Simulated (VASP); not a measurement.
**Ge: single point with PBE+D3(BJ)**

Ge:

```
Ge
1.0
     0.00000    2.82891    2.82891
     2.82891    0.00000    2.82891
     2.82891    2.82891    0.00000
Ge
2
Direct
  0.00000 0.00000 0.00000
  0.25000 0.25000 0.25000
```

| Property | Result |
| --- | --- |
| Program | VASP 6.6.1 |
| Task | single point |
| Functional | PBE |
| Dispersion | D3(BJ) |
| Potentials or basis | VASP PAW PBE potentials, release 64 (Ge_d) |
| Cutoff | 520 eV |
| k mesh | 6 × 6 × 6 |
| Occupations | fermi-dirac, width 0.05 eV |
| Spin | no spin polarisation |

```
Pressure                   : 1.4 GPa
Dispersion energy per atom : -0.297 eV
```

Levels at points of the mesh, in eV from the Fermi level:
```csv
k point,band 11,band 12,band 13,band 14,band 15,band 16,band 17,band 18
"(0.00, 0.00, 0.00)",-12.82,-0.05,-0.05,-0.05,-0.01,2.50,2.50,2.50
"(0.50, 0.00, 0.00)",-10.73,-7.65,-1.45,-1.45,0.14,3.70,3.70,7.08
"(0.50, 0.50, 0.00)",-8.93,-8.93,-3.12,-3.12,0.70,0.70,9.47,9.47
```

Run time: 10 s on 1 thread of Intel(R) Xeon(R) 6975P-C (Granite Rapids), with other jobs on the host, peak memory 0.16 GiB.

Caveat: pairwise dispersion overbinds metals, which lowers pressure and volume.
